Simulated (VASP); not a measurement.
Input of a VASP 6.6.1 run:

The input INCAR:

```
SYSTEM = BaTe
  PREC = Accurate
  ENCUT = 520
  EDIFF = 1E-6
  ISMEAR = 0
  SIGMA = 0.01
  LREAL = .FALSE.
  LASPH = .TRUE.
  NELM = 80
  ALGO = Normal
  ISIF = 2
  LWAVE = .FALSE.
  LCHARG = .TRUE.
  GGA = PE
  LELF = .TRUE.
  LVHAR = .TRUE.
  NBANDS = 15
```

Contents of KPOINTS:

```
Automatic mesh
0
G
  4 4 4
  0 0 0
```

Contents of POSCAR:

```
BaTe
1.0
    0.0000000000      3.5323793482      3.5323793482
    3.5323793482      0.0000000000      3.5323793482
    3.5323793482      3.5323793482      0.0000000000
Ba Te
1 1
Direct
    0.0000000000      0.0000000000      0.0000000000
    0.5000000000      0.5000000000      0.5000000000
```

Potentials or basis: VASP PAW PBE potentials, release 64 (Ba_sv, Te).

Run with:

```bash
$ cat potpaw_PBE.64/Ba_sv/POTCAR potpaw_PBE.64/Te/POTCAR > POTCAR
$ mpirun -np 1 vasp_std > vasp.out
```

**Question.** Estimate the pressure.

**Answer.** 0.4 GPa.

**Question.** Estimate the band gap on the k mesh.

**Answer.** 1.57 eV (least direct gap 1.95 eV).

Caveat: spin-orbit coupling is left out, which moves the levels of the heavy elements. A k mesh can miss the band edges.

Time and hardware: the PBE single point behind this (2 atoms in its input) needed 20 s of wall time on one MPI rank of Intel Xeon Platinum 8275CL (Skylake/Cascade Lake). The host was shared with other jobs, which can slow a run.
